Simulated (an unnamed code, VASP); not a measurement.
GaGe2 in VASP and in the unnamed code

```xyz
3
Lattice="3.7611 0.0000 0.0000 -1.8806 3.2572 0.0000 0.0000 0.0000 4.0610" Properties=species:S:1:pos:R:3 pbc="T T T"
Ga    0.0000    0.0000    0.0000
Ge    0.0000    2.1715    2.0305
Ge    1.8806    1.0857    2.0305
```

Alike in both runs: task relaxation of cell and atoms; functional r2SCAN; k mesh 6 × 6 × 4; occupations gaussian, width 0.1 eV; no spin polarisation.

```csv
,VASP,unnamed code
version,VASP 6.6.1,unnamed code
potentials or method,"VASP PAW PBE potentials, release 64 (Ga_d, Ge_d), cutoff 600 eV","scalar-relativistic, plane waves, PAW"
valence electrons in the cell,41,41
```

|  | VASP | unnamed code | unnamed code less VASP |
| --- | --- | --- | --- |
| gap on the k mesh at the Fermi level, each at its own relaxed structure (eV) | none | none | - |
| relaxed volume (Å³/atom) | 21.62 | 21.72 | +0.099 |
| relaxed cell length with the largest relative difference (Å) | 4.159 | 4.170 | +0.0107 |

VASP's potentials were made for PBE, not for r2SCAN. A gap of «none» marks a metal or a gap that the smearing closes.

The k mesh is coarse, so the values compare programs but aren't converged. Noted on VASP's run: the volume moved by over 15 %.
